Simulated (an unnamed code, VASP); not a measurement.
# BN: VASP beside the unnamed code

INCAR

```
PREC = Accurate ; ENCUT = 520
EDIFF = 1E-6 ; ISMEAR = 0
SIGMA = 0.05 ; LREAL = False
LASPH = True ; NELM = 80
ALGO = Normal ; ISIF = 2
LWAVE = False ; LCHARG = False
GGA = CA ; NBANDS = 16
```

KPOINTS

```
Automatic mesh
0
Gamma
  12 12 4
```

POSCAR

```
BN
1.0
    2.5483125388      0.0000000000      0.0000000000
   -1.2741562694      2.2069033954      0.0000000000
    0.0000000000      0.0000000000      5.8962855523
B N
2 2
Direct
    0.3333333333      0.6666666667      0.2500000000
    0.6666666667      0.3333333333      0.7500000000
    0.3333333333      0.6666666667      0.7500000000
    0.6666666667      0.3333333333      0.2500000000
```

Input for the unnamed code:

```yaml
crystal:
  lattice:
    - [2.5483125388, 0.0, 0.0]
    - [-1.2741562694, 2.2069033954, 0.0]
    - [0.0, 0.0, 5.8962855523]
  atoms:
    - { symbol: B, position: [0.3333333333, 0.6666666667, 0.25] }
    - { symbol: B, position: [0.6666666667, 0.3333333333, 0.75] }
    - { symbol: "N", position: [0.3333333333, 0.6666666667, 0.75] }
    - { symbol: "N", position: [0.6666666667, 0.3333333333, 0.25] }
basis:
  ecutwfc: 520.0
kpoints:
  mp_grid: { grid: [12, 12, 4] }
hamiltonian:
  xc: lda
  pseudopotentials: { kind: paw, paw: { folder: soft_1 } }
scf:
  occupations: { method: gaussian, width: 0.05 }
output:
  forces: true
  stress: true
  eigenvalues: true
```

Alike in both runs: task single point; functional LDA; k mesh 12 × 12 × 4; occupations gaussian, width 0.05 eV; no spin polarisation.

|  | VASP | unnamed code |
| --- | --- | --- |
| version | VASP 6.6.1 | unnamed code |
| potentials or method | VASP PAW LDA potentials, release 64 (B, N), cutoff 520 eV | scalar-relativistic, plane waves, PAW |
| valence electrons in the cell | 16 | 16 |

The unnamed code gave:

```
gap on the k mesh at the Fermi level (eV)                     : 3.84
least direct gap on the mesh (eV)                             : 4.05
pressure (GPa)                                                : -16.1
traceless stress, the component that is largest in VASP (GPa) : 20.26
```

Question: What did VASP give for the same quantities?

Answer: gap on the k mesh at the Fermi level (eV): 3.83; least direct gap on the mesh (eV): 4.05; pressure (GPa): -15.5; traceless stress, the component that is largest in VASP (GPa): 19.48.

LDA's correlation is that of Perdew and Zunger in VASP and of Perdew and Wang (1992) in the unnamed code.

Cost of the runs:

|  | VASP | unnamed code |
| --- | --- | --- |
| wall time | not given | 1.1 s |
| run on | 1 core | 1 thread |
| processor | AMD EPYC 7R13 | Intel Xeon 6975P-C (Granite Rapids) |
| launch command | `mpirun -np 1 vasp_std > vasp.out` | `dft run input.yaml --threads 1 --pin off --max-ram 2048MiB --backend cpu --events-out ev --progress --plain --runs-dir out` |

Each time is that of a single run on a shared host, so it is rough. A time includes anything else that the run computed. The unnamed code was a development build.
